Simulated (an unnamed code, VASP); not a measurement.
**One calculation of AlCo, two programs**

INCAR

```
PREC     = Accurate       # precision mode
ENCUT    = 520            # plane-wave cutoff, eV
EDIFF    = 1E-6           # SCF threshold, eV
ISMEAR   = 0              # smearing method
SIGMA    = 0.15           # smearing width, eV
LREAL    = F              # projectors in reciprocal space
LASPH    = T              # aspherical terms in the spheres
NELM     = 100            # most SCF steps
ALGO     = Fast           # electronic algorithm
ISIF     = 2              # what is computed and relaxed
LWAVE    = F              # write WAVECAR
LCHARG   = F              # write CHGCAR
GGA      = PE             # functional
NBANDS   = 13             # bands
```

KPOINTS

```
Automatic mesh
0
Gamma
  22 22 22
```

Contents of POSCAR:

```
AlCo
1.0
    2.7806048492      0.0000000000      0.0000000000
    0.0000000000      2.8519024094      0.0000000000
    0.0000000000      0.0000000000      2.8519024094
Al Co
1 1
Direct
    0.0000000000      0.0000000000      0.0000000000
    0.5000000000      0.5000000000      0.5000000000
```

Input for the unnamed code:

```yaml
crystal:
  lattice:
    - [2.7806048492, 0.0, 0.0]
    - [0.0, 2.8519024094, 0.0]
    - [0.0, 0.0, 2.8519024094]
  atoms:
    - { symbol: Al, position: [0.0, 0.0, 0.0] }
    - { symbol: Co, position: [0.5, 0.5, 0.5] }
basis:
  ecutwfc: 420
kpoints:
  mp_grid: { grid: [22, 22, 22] }
hamiltonian:
  xc: pbe
scf:
  occupations: { method: gaussian, width: 0.15 }
output:
  forces: true
  stress: true
  eigenvalues: true
```

Change from the starting cell: strain -0.0250 x Voigt [1, 0, 0, 0, 0, 0], atoms carried along.

Alike in both runs: task single point; functional PBE; k mesh 22 × 22 × 22; occupations gaussian, width 0.15 eV; no spin polarisation.

|  | VASP | unnamed code |
| --- | --- | --- |
| version | VASP 6.6.1 | unnamed code |
| potentials or method | VASP PAW PBE potentials, release 64 (Al, Co) | scalar-relativistic, plane waves, PAW |
| plane-wave cutoff (eV) | 520 | 420 |
| valence electrons in the cell | 12 | 20 |

The unnamed code gave:

| Quantity | Value |
| --- | --- |
| gap on the k mesh at the Fermi level (eV) | none |
| pressure (GPa) | 4.9 |
| traceless stress, the component that is largest in VASP (GPa) | 3.34 |

Q: What did VASP give for the same quantities?

A: gap on the k mesh at the Fermi level (eV): none; pressure (GPa): 4.6; traceless stress, the component that is largest in VASP (GPa): 3.33.

A gap of «none» marks a metal or a gap that the smearing closes. VASP's potentials hold 12 valence electrons a cell and the unnamed code's 20, so a difference there can come from the potentials and not from the codes.

Time and hardware:

|  | unnamed code | VASP |
| --- | --- | --- |
| wall time | 15 s | not given |
| run on | 1 thread | 1 core |
| processor | Arm Neoverse V1 | AMD EPYC 9R45 (Zen 5) |
| launch command | `dft run input.yaml --threads 1 --pin off --max-ram 2560MiB --backend cpu --events-out ev --progress --plain --runs-dir out` | `mpirun -np 1 vasp_std > vasp.out` |

Each time is that of a single run on a host shared with other jobs, which can slow it. A time includes anything else that the run computed. The unnamed code was a development build.
